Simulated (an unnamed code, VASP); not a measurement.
## Two plane-wave programs on ScPtC2N2

INCAR

```
  ALGO = Normal
  EDIFF = 1E-7
  ENCUT = 520
  GGA = PE
  ISIF = 2
  ISMEAR = 0
  ISPIN = 2
  LASPH = True
  LCHARG = True
  LELF = True
  LMAXMIX = 4
  LORBIT = 11
  LREAL = False
  LVHAR = True
  LWAVE = False
  MAGMOM = 0 1 0 0 0 0
  NBANDS = 32
  NELM = 150
  PREC = Accurate
  SIGMA = 0.1
```

Contents of KPOINTS:

```
k-points
0
Gamma
  6 6 2
```

POSCAR

```
ScPtC2N2
1.0
    2.7357820343     -1.6382390280      0.0000000000
    2.7357820343      1.6382390280      0.0000000000
   -1.7447505703      0.0000000000      9.0985019749
Sc Pt C N
1 1 2 2
Direct
    0.0000000000      0.0000000000      0.0000000000
    0.5000000000      0.5000000000      0.5000000000
    0.6119946493      0.6119946493      0.8396167899
    0.3880053507      0.3880053507      0.1603832101
    0.5684757213      0.5684757213      0.7081028649
    0.4315242787      0.4315242787      0.2918971351
```

Input for the unnamed code:

```yaml
crystal:
  lattice:
    - [2.7357820343, -1.638239028, 0.0]
    - [2.7357820343, 1.638239028, 0.0]
    - [-1.7447505703, 0.0, 9.0985019749]
  atoms:
    - { symbol: Sc, position: [0.0, 0.0, 0.0] }
    - { symbol: Pt, position: [0.5, 0.5, 0.5], spin: 1.0 }
    - { symbol: C, position: [0.6119946493, 0.6119946493, 0.8396167899] }
    - { symbol: C, position: [0.3880053507, 0.3880053507, 0.1603832101] }
    - { symbol: "N", position: [0.5684757213, 0.5684757213, 0.7081028649] }
    - { symbol: "N", position: [0.4315242787, 0.4315242787, 0.2918971351] }
basis:
  ecutwfc: 420
kpoints:
  mp_grid: { grid: [6, 6, 2] }
hamiltonian:
  xc: pbe
scf:
  occupations: { method: gaussian, width: 0.1 }
  lower_state_search: "off"
output:
  forces: true
  stress: true
  eigenvalues: true
  populations: true
magnetization:
  spin_polarized: true
```

Alike in both runs: task single point; functional PBE; k mesh 6 × 6 × 2; occupations gaussian, width 0.1 eV; collinear spin.

|  | VASP | unnamed code |
| --- | --- | --- |
| version | VASP 6.6.1 | unnamed code |
| potentials or method | VASP PAW PBE potentials, release 64 (Sc_sv, Pt, C, N) | scalar-relativistic, plane waves, PAW |
| plane-wave cutoff (eV) | 520 | 420 |
| valence electrons in the cell | 39 | 47 |

The unnamed code gave:

```
gap on the k mesh at the Fermi level (eV)                     : none
pressure (GPa)                                                : -0.2
traceless stress, the component that is largest in VASP (GPa) : 0.21
rms of the force components (eV/Å)                            : 0.002
net moment per atom (μB)                                      : 0.00
```

**Question.** What did VASP give for the same quantities?

**Answer.** gap on the k mesh at the Fermi level (eV): none; pressure (GPa): 0.3; traceless stress, the component that is largest in VASP (GPa): 0.98; rms of the force components (eV/Å): 0.104; net moment per atom (μB): 0.00.

Atom by atom the forces differ by 0.103 eV/Å (rms over components). A gap of «none» marks a metal or a gap that the smearing closes. With one functional, cell and mesh, what is left measures potentials, basis and numerics. VASP's potentials hold 39 valence electrons a cell and the unnamed code's 47, so a difference there can come from the potentials and not from the codes. The unnamed code's warnings: seeded moment not kept.

The k mesh is coarse, so the values compare programs but aren't converged. Spin-orbit coupling is off throughout. Noted on VASP's run: the standard files for N, O and F lose accuracy on very short bonds.

Cost of the runs:

- unnamed code: 15 s of wall time on 1 thread of an Arm Neoverse V1, started by `dft run input.yaml --threads 1 --pin off --max-ram 2560MiB --backend cpu --events-out ev --progress --plain --runs-dir out`.

Each run was timed once on a host shared with other jobs, which can slow it. A run may also have computed things that aren't shown. The unnamed code was a development build.
